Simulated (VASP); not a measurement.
# AlCl (Fm-3m) in VASP: a series of runs, part 2 of 2

VASP 6.6.1. Earlier steps stand in the parts before.

## Step 3: Single point, PBE-based screened hybrid with 25 % exact exchange

This run uses another cell than the first one, of 28.76 Å³/atom.

The input, POSCAR:

```
AlCl
1.0
    0.0000000000      3.0639538575      3.0639538575
    3.0639538575      0.0000000000      3.0639538575
    3.0639538575      3.0639538575      0.0000000000
Al Cl
1 1
Direct
    0.5000000000      0.5000000000      0.5000000000
    0.0000000000      0.0000000000      0.0000000000
```

The input, INCAR.step1:

```
PREC     = Accurate       # precision mode
ENCUT    = 400            # plane-wave cutoff, eV
EDIFF    = 1E-5           # SCF threshold, eV
ISMEAR   = -1             # smearing method
SIGMA    = 0.05           # smearing width, eV
LREAL    = False          # projectors in reciprocal space
LASPH    = True           # aspherical terms in the spheres
NELM     = 120            # most SCF steps
ALGO     = Normal         # electronic algorithm
ISIF     = 2              # what is computed and relaxed
LWAVE    = True           # write WAVECAR
LCHARG   = False          # write CHGCAR
NBANDS   = 12             # bands
GGA      = PE             # functional
GGA_COMPAT= False
```

The input, INCAR.step2:

```
PREC     = Accurate       # precision mode
ENCUT    = 400            # plane-wave cutoff, eV
EDIFF    = 1E-6           # SCF threshold, eV
ISMEAR   = -1             # smearing method
SIGMA    = 0.05           # smearing width, eV
LREAL    = False          # projectors in reciprocal space
LASPH    = True           # aspherical terms in the spheres
NELM     = 120            # most SCF steps
ALGO     = Normal         # electronic algorithm
ISIF     = 2              # what is computed and relaxed
LWAVE    = False          # write WAVECAR
LCHARG   = False          # write CHGCAR
GGA      = PE             # functional
LHFCALC  = True           # exact exchange
AEXX     = 0.25           # exact-exchange fraction
HFSCREEN = 0.3            # screening, 1/A
PRECFOCK = Normal       
NBANDS   = 12             # bands
ISTART   = 1            
GGA_COMPAT= False
```

The input, KPOINTS:

```
Automatic mesh
0
Gamma
  4 4 4
```

Potentials or basis: VASP PAW PBE potentials, release 64 (Al, Cl).

Command:

```console
$ cat potpaw_PBE.64/Al/POTCAR potpaw_PBE.64/Cl/POTCAR > POTCAR
$ cp INCAR.step1 INCAR
$ mpirun -np 1 vasp_std > vasp.out
$ cp INCAR.step2 INCAR
$ mpirun -np 1 vasp_std > vasp.out
```

OUTCAR:

```text
PREC = Accurate
   ENCUT = 400
   EDIFF = 1E-6
   ISMEAR = -1
   LREAL = False
   LASPH = True
   NELM = 120
   ISIF = 2
   GGA = PE
   LHFCALC = True
   AEXX = 0.25
   HFSCREEN = 0.3
   PRECFOCK = Normal
   ISTART = 1

 ion  position               nearest neighbor table
   1  0.500  0.500  0.500-
   2  0.000  0.000  0.000-

  LATTYP: Found a face centered cubic cell.
 ALAT       =     6.1279077150
[... 294 lines left out ...]
     10      10.5930      0.00000
     11      12.7444      0.00000
     12      15.1349      0.00000

------------------------ aborting loop because EDIFF is reached ----------------------------------------

  FORCE on cell =-STRESS in cart. coord.  units (eV):
  Direction    XX          YY          ZZ          XY          YZ          ZX
  --------------------------------------------------------------------------------------
  -------------------------------------------------------------------------------------
  Total       -0.0198789     -0.0198789     -0.0198789      0.0000000      0.0000000     -0.0000000
  in kB       -0.5536380     -0.5536380     -0.5536380      0.0000000      0.0000000     -0.0000000
  external PRESSURE =      -0.5536380 kB  Pullay stress =       0.0000000 kB

 VOLUME and BASIS-vectors are now :
 -----------------------------------------------------------------------------
  energy-cutoff  :      400.00
  volume of cell :       57.53
      direct lattice vectors                 reciprocal lattice vectors
     0.000000000  3.063953858  3.063953858    -0.163187836  0.163187836  0.163187836
     3.063953858  0.000000000  3.063953858     0.163187836 -0.163187836  0.163187836
     3.063953858  3.063953858  0.000000000     0.163187836  0.163187836 -0.163187836

 POSITION                                       TOTAL-FORCE (eV/Angst)
 -----------------------------------------------------------------------------------
      3.06395      3.06395      3.06395         0.000000      0.000000      0.000000
      0.00000      0.00000      0.00000        -0.000000     -0.000000     -0.000000
 -----------------------------------------------------------------------------------
    total drift:                               -0.000000     -0.000000     -0.000000

  FREE ENERGIE OF THE ION-ELECTRON SYSTEM (eV)
  ---------------------------------------------------
  free  energy   TOTEN  =        -7.0092020083 eV

  energy  without entropy=       -7.0092008033  energy(sigma->0) =       -7.00920141
```

OUTCAR.step1:

```text
PREC = Accurate
   ENCUT = 400
   EDIFF = 1E-5
   ISMEAR = -1
   LREAL = False
[... 322 lines left out ...]
      3.06395      3.06395      3.06395        -0.000000     -0.000000     -0.000000
      0.00000      0.00000      0.00000         0.000000      0.000000      0.000000
 -----------------------------------------------------------------------------------
    total drift:                               -0.000000      0.000000      0.000000

  FREE ENERGIE OF THE ION-ELECTRON SYSTEM (eV)
  ---------------------------------------------------
  free  energy   TOTEN  =        -6.0688453338 eV

  energy  without entropy=       -6.0687555432  energy(sigma->0) =       -6.06880044
```

It took 2.6 min on 1 thread of Intel Xeon 8481C, shared host; peak memory 0.25 GiB.

What came out:

```
Free energy            : -7.0092 eV
Pressure               : -0.1 GPa
Band gap on the k mesh : 1.18 eV
```

Caveat: the k points lie up to 0.44 Å⁻¹ apart; the PAW data sets were made with another functional, which shifts forces and pressure a little. A k mesh can miss the band edges.

## Step 4: Single point, B3LYP

This run uses another cell than the first one, of 31.43 Å³/atom.

The input, POSCAR:

```
AlCl
1.0
    0.0000000000      3.1556740075      3.1556740075
    3.1556740075      0.0000000000      3.1556740075
    3.1556740075      3.1556740075      0.0000000000
Al Cl
1 1
Direct
    0.5000000000      0.5000000000      0.5000000000
    0.0000000000      0.0000000000      0.0000000000
```

Edit INCAR.step1 of step 3 so:

```diff
@@ -11,3 +11,2 @@
 LWAVE    = True           # write WAVECAR
-LCHARG   = False          # write CHGCAR
 NBANDS   = 12             # bands
```

Edit INCAR.step2 of step 3 so:

```diff
@@ -11,8 +11,12 @@
 LWAVE    = False          # write WAVECAR
-LCHARG   = False          # write CHGCAR
-GGA      = PE             # functional
+LCHARG   = True           # write CHGCAR
+GGA      = B3             # functional
 LHFCALC  = True           # exact exchange
-AEXX     = 0.25           # exact-exchange fraction
-HFSCREEN = 0.3            # screening, 1/A
+AEXX     = 0.2            # exact-exchange fraction
+AGGAX    = 0.72         
+AGGAC    = 0.81         
+ALDAC    = 0.19         
 PRECFOCK = Normal       
+LELF     = True           # ELF
+LVHAR    = True         
 NBANDS   = 12             # bands
```

KPOINTS is that of step 3.

Potentials or basis: VASP PAW PBE potentials, release 64 (Al, Cl).

Command:

```console
$ cat potpaw_PBE.64/Al/POTCAR potpaw_PBE.64/Cl/POTCAR > POTCAR
$ cp INCAR.step1 INCAR
$ mpirun -np 1 vasp_std > vasp.out
$ cp INCAR.step2 INCAR
$ mpirun -np 1 vasp_std > vasp.out
```

OUTCAR:

```text
PREC = Accurate
   ENCUT = 400
   EDIFF = 1E-6
   ISMEAR = -1
   LREAL = False
   LASPH = True
   NELM = 120
   ISIF = 2
   GGA = B3
   LHFCALC = True
   AEXX = 0.2
   PRECFOCK = Normal
   ISTART = 1

 ion  position               nearest neighbor table
   1  0.500  0.500  0.500-
   2  0.000  0.000  0.000-

  LATTYP: Found a face centered cubic cell.
 ALAT       =     6.3113480150

  Lattice vectors:

 A1 = (   0.0000000000,   3.1556740075,   3.1556740075)
 A2 = (   3.1556740075,   0.0000000000,   3.1556740075)
 A3 = (   3.1556740075,   3.1556740075,   0.0000000000)

Analysis of symmetry for initial positions (statically):
=====================================================================
 Subroutine PRICEL returns:
 Original cell was already a primitive cell.

 Routine SETGRP: Setting up the symmetry group for a
 face centered cubic supercell.

 Subroutine GETGRP returns: Found 48 space group operations
 (whereof 48 operations were pure point group operations)
 out of a pool of 48 trial point group operations.

The static configuration has the point symmetry O_h .

Analysis of symmetry for dynamics (positions and initial velocities):
=====================================================================
 Subroutine PRICEL returns:
 Original cell was already a primitive cell.

 Routine SETGRP: Setting up the symmetry group for a
 face centered cubic supercell.

 Subroutine GETGRP returns: Found 48 space group operations
 (whereof 48 operations were pure point group operations)
 out of a pool of 48 trial point group operations.

The dynamic configuration has the point symmetry O_h .

 Subroutine INISYM returns: Found 48 space group operations
 (whereof 48 operations are pure point group operations),
 and found     1 'primitive' translations

----------------------------------------------------------------------------------------

                                     Primitive cell

  volume of cell :      62.8502

  direct lattice vectors                    reciprocal lattice vectors
     0.000000000  3.155674008  3.155674008    -0.158444757  0.158444757  0.158444757
     3.155674008  0.000000000  3.155674008     0.158444757 -0.158444757  0.158444757
     3.155674008  3.155674008  0.000000000     0.158444757  0.158444757 -0.158444757

  length of vectors
     4.462796980  4.462796980  4.462796980     0.274434369  0.274434369  0.274434369

  position of ions in fractional coordinates (direct lattice)
     0.500000000  0.500000000  0.500000000
     0.000000000  0.000000000  0.000000000

  ion indices of the primitive-cell ions
   primitive index   ion index
                 1           1
                 2           2

----------------------------------------------------------------------------------------

 KPOINTS: Automatic mesh

Automatic generation of k-mesh.
 Grid dimensions read from file:
[... 31 lines left out ...]
   number of dos      NEDOS =    301   number of ions     NIONS =      2
   total plane-waves  NPLWV =  27000
   dimension x,y,z NGX =    30 NGY =   30 NGZ =   30
   dimension x,y,z NGXF=    60 NGYF=   60 NGZF=   60
   ions per type =               1   1
   NGX,Y,Z   is equivalent  to a cutoff of  11.18, 11.18, 11.18 a.u.
   NGXF,Y,Z  is equivalent  to a cutoff of  22.35, 22.35, 22.35 a.u.
 SYSTEM =  unknown system
   PREC   = accura    normal or accurate (medium, high low for compatibility)
   ISTART =      1    job   : 0-new  1-cont  2-samecut
   ICHARG =      0    charge: 1-file 2-atom 10-const
   ISPIN  =      1    spin polarized calculation?
   LNONCOLLINEAR =      F non collinear calculations
   LSORBIT =      F    spin-orbit coupling
   LASPH  =      T    aspherical Exc in radial PAW
   ENCUT  =  400.0 eV  29.40 Ry    5.42 a.u.   7.28  7.28  7.28*2*pi/ulx,y,z
   NELM   =    120;   NELMIN=  2; NELMDL=  0     # of ELM steps
   EDIFF  = 0.1E-05   stopping-criterion for ELM
   LREAL  =      F    real-space projection
   EDIFFG = 0.1E-04   stopping-criterion for IOM
   NSW    =      0    number of steps for IOM
   IBRION =     -1    ionic relax: 0-MD 1-quasi-New 2-CG
   NFREE  =      0    steps in history (QN), initial steepest desc. (CG)
   ISIF   =      2    stress and relaxation
   ISYM   =      3    0-nonsym 1-usesym 2-fastsym
   POTIM  = 0.5000    time-step for ionic-motion
   TEBEG  =    0.0;   TEEND  =   0.0 temperature during run
   PSTRESS=    0.0 pullay stress
   NELECT =      10.0000    total number of electrons
   NUPDOWN=      -1.0000    fix difference up-down
   EMIN   =  10.00;   EMAX   =-10.00  energy-range for DOS
   EFERMI =   0.00;   METHOD = LEGACY
   ISMEAR =    -1;   SIGMA  =   0.05  broadening in eV -4-tet -1-fermi 0-gaus
   EFERMI_NEDOS =   21; number of points for ismear=-14 and -15
   IALGO  =     38    algorithm
   IMIX   =      1    mixing-type and parameters
     AMIX     =   0.40;   BMIX     =  1.00
     AMIX_MAG =   1.60;   BMIX_MAG =  1.00
  volume/ion in A,a.u.               =      31.43       212.07
  Fermi-wavevector in a.u.,A,eV,Ry     =   0.887100  1.676376 10.707062  0.786947
  Thomas-Fermi vector in A             =   2.008354
   LORBIT       =      0    0 simple, 1 ext, 2 COOP (PROOUT), +10 PAW based schemes
   GGA     = B3    functional components
   LHFCALC =     T    Hartree Fock is set to
   PRECFOCK=normal    Normal, Fast or Accurate (Low or Medium for compatibility)
   ENCUT4O =  -1.0   cutoff for four orbital integrals eV
   NKREDX  =     1    reduce k-point grid by
   NKREDY  =     1    reduce k-point grid by
   NKREDZ  =     1    reduce k-point grid by
   AEXX    =    0.2000 exact exchange contribution
   HFSCREEN=    0.0000 screening length (either q_TF or 0.3 A-1)
   HFSCREENC=   0.0000 screening length for correlation (either q_TF or 0.3 A-1)
   ENCUTFOCK=  -1.0 apply spherical cutoff to Coloumb kernel
   IVDW    =     0    specifies the selected vdW correction
   LEPSILON=     F    determine dielectric tensor
   LRPA    =     F    only Hartree local field effects (RPA)
 non-spin polarized calculation
  energy-cutoff  :      400.00
  volume of cell :       62.85
 maximum number of plane-waves:      1158
 NGX is ok and might be reduce to    30

 number of electron      10.0000001 magnetization

 Free energy of the ion-electron system (eV)
  ---------------------------------------------------
  ext. energy  EPLUGINS =         0.00000000
  ---------------------------------------------------
  free energy    TOTEN  =        -7.10268777 eV

  energy without entropy =       -7.10268777  energy(sigma->0) =       -7.10268777

 E-fermi :   2.2271     XC(G=0):  -6.0600

 val. band max:        1.0922320261   @ k =   0.5000   0.0000   0.0000
 cond. band min:       3.5559360116   @ k =   0.5000   0.0000   0.0000
 fundamental gap:      2.4637039855
 Fermi energy:         2.2271427133

 k-point     1 :       0.0000    0.0000    0.0000
  band No.  band energies     occupation
      1     -15.1185      2.00000
      2      -2.4495      2.00000
      3      -2.1325      2.00000
      4      -2.1325      2.00000
      5      -2.1325      2.00000
      6       7.5101      0.00000
      7       7.5101      0.00000
      8       7.5101      0.00000
      9       9.3114      0.00000
     10       9.3114      0.00000
     11       9.3114      0.00000
     12      10.8335      0.00000
[... 91 lines left out ...]
 k-point     8 :      -0.2500    0.5000    0.2500
  band No.  band energies     occupation
      1     -14.9069      2.00000
      2      -3.4234      2.00000
      3      -3.0932      2.00000
      4      -3.0932      2.00000
      5      -0.2548      2.00000
      6       5.3226      0.00000
      7       6.2133      0.00000
      8       6.2133      0.00000
      9      10.3342      0.00000
     10      10.3342      0.00000
     11      12.2659      0.00000
     12      14.5484      0.00000

------------------------ aborting loop because EDIFF is reached ----------------------------------------

  FORCE on cell =-STRESS in cart. coord.  units (eV):
  Direction    XX          YY          ZZ          XY          YZ          ZX
  --------------------------------------------------------------------------------------
  -------------------------------------------------------------------------------------
  Total       -0.0479420     -0.0479420     -0.0479420      0.0000000     -0.0000000      0.0000000
  in kB       -1.2221392     -1.2221392     -1.2221392      0.0000000     -0.0000000      0.0000000
  external PRESSURE =      -1.2221392 kB  Pullay stress =       0.0000000 kB

 VOLUME and BASIS-vectors are now :
 -----------------------------------------------------------------------------
  energy-cutoff  :      400.00
  volume of cell :       62.85
      direct lattice vectors                 reciprocal lattice vectors
     0.000000000  3.155674008  3.155674008    -0.158444757  0.158444757  0.158444757
     3.155674008  0.000000000  3.155674008     0.158444757 -0.158444757  0.158444757
     3.155674008  3.155674008  0.000000000     0.158444757  0.158444757 -0.158444757

 POSITION                                       TOTAL-FORCE (eV/Angst)
 -----------------------------------------------------------------------------------
      3.15567      3.15567      3.15567         0.000000     -0.000000      0.000000
      0.00000      0.00000      0.00000         0.000000      0.000000      0.000000
 -----------------------------------------------------------------------------------
    total drift:                                0.000000     -0.000000     -0.000000

  FREE ENERGIE OF THE ION-ELECTRON SYSTEM (eV)
  ---------------------------------------------------
  free  energy   TOTEN  =        -7.1026877683 eV

  energy  without entropy=       -7.1026877683  energy(sigma->0) =       -7.10268777
```

Run time: 2.5 min. Hardware: 1 thread of Intel Xeon 8481C, shared host; peak memory 0.17 GiB.

What came out:

| Property | Result |
| --- | --- |
| Free energy | -7.1027 eV |
| Pressure | -0.1 GPa |
| Band gap on the k mesh | 2.46 eV |

Levels at points of the mesh, in eV from the valence-band top:
| k point | band 2 | band 3 | band 4 | band 5 | band 6 | band 7 | band 8 | band 9 |
| --- | --- | --- | --- | --- | --- | --- | --- | --- |
| (0.00, 0.00, 0.00) | -3.54 | -3.22 | -3.22 | -3.22 | 6.42 | 6.42 | 6.42 | 8.22 |
| (0.50, 0.00, 0.00) | -5.66 | -3.30 | -3.30 | 0.00 | 2.46 | 4.52 | 4.52 | 9.17 |
| (0.50, 0.50, 0.00) | -4.57 | -3.74 | -3.74 | -2.83 | 5.20 | 5.88 | 6.06 | 6.06 |

Caveat: the k points lie up to 0.43 Å⁻¹ apart; the PAW data sets were made with another functional, which shifts forces and pressure a little.

## Step 5: Overview

```csv
level,cell,share of exact exchange,screening parameter,gap on the mesh (eV),pressure (GPa)
HSE06,"a = 4.029 Å, angles 60.0°, 2 atoms",0.25,0.2079 1/Å,0.17,4.8
PBE-based screened hybrid with 25 % exact exchange,"a = 4.333 Å, angles 60.0°, 2 atoms",0.25,0.3 1/Å,1.18,-0.1
B3LYP,"a = 4.463 Å, angles 60.0°, 2 atoms",0.2,-,2.46,-0.1
```

Alike in all rows: task single point; potentials or basis VASP PAW PBE potentials, release 64 (Al, Cl); no spin polarisation; k mesh 4 × 4 × 4; cutoff (eV) 400; smearing fermi-dirac 0.05 eV.

Caveats: all runs use coarse meshes; the PAW data sets were made with another functional, which shifts forces and pressure a little.

Absolute energies hang on the potentials; compare differences alone.
